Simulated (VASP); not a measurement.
Here is a VASP 6.6.1 calculation.

POSCAR

```
La
1.0
    3.3175402633      0.0000000000      0.0000000000
    0.0000000000      3.3175402633      0.0000000000
    0.0000000000      0.0000000000      3.3175402633
La
1
Direct
    0.0000000000      0.0000000000      0.0000000000
```

The input INCAR.step1:

```
ALGO     = Normal         # electronic algorithm
EDIFF    = 1E-5           # SCF threshold, eV
ENCUT    = 440            # plane-wave cutoff, eV
GGA      = PE             # functional
GGA_COMPAT= False        
ISMEAR   = -1             # smearing method
LASPH    = True           # aspherical terms in the spheres
LCHARG   = False          # write CHGCAR
LMAXMIX  = 6              # l up to which the mixer works
LREAL    = False          # projectors in reciprocal space
LWAVE    = True           # write WAVECAR
NBANDS   = 12             # bands
NELM     = 200            # most SCF steps
PREC     = Accurate       # precision mode
SIGMA    = 0.05           # smearing width, eV
```

INCAR.step2

```
ALGO     = Normal         # electronic algorithm
EDIFF    = 1E-8           # SCF threshold, eV
ENCUT    = 440            # plane-wave cutoff, eV
GGA_COMPAT= False        
ISIF     = 2              # what is computed and relaxed
ISMEAR   = -1             # smearing method
ISTART   = 1            
LASPH    = True           # aspherical terms in the spheres
LCHARG   = False          # write CHGCAR
LEFG     = True         
LMAXMIX  = 6              # l up to which the mixer works
LMIXTAU  = True         
LREAL    = False          # projectors in reciprocal space
LWAVE    = False          # write WAVECAR
METAGGA  = R2SCAN         # meta-GGA
NBANDS   = 12             # bands
NELM     = 200            # most SCF steps
PREC     = Accurate       # precision mode
SIGMA    = 0.05           # smearing width, eV
```

File KPOINTS:

```
k-points
0
Gamma
  11 11 11
```

Potentials or basis: VASP PAW PBE potentials, release 64 (La).

Run with:

```bash
$ cat potpaw_PBE.64/La/POTCAR > POTCAR
$ cp INCAR.step1 INCAR
$ mpirun -np 1 vasp_std > vasp.out
$ cp INCAR.step2 INCAR
$ mpirun -np 1 vasp_std > vasp.out
```

Estimate the band gap on the k mesh.

zero (an odd number of electrons rules out a gap without spin polarisation).

Estimate the pressure.

-0.6 GPa.

Caveat: the PAW data sets were made with another functional, which shifts forces and pressure a little; spin-orbit coupling is left out, which moves the levels of the heavy elements.

Run time: the VASP run behind this took 1.8 min of wall time on one MPI rank of Intel Xeon 8481C. The host was shared with other jobs.
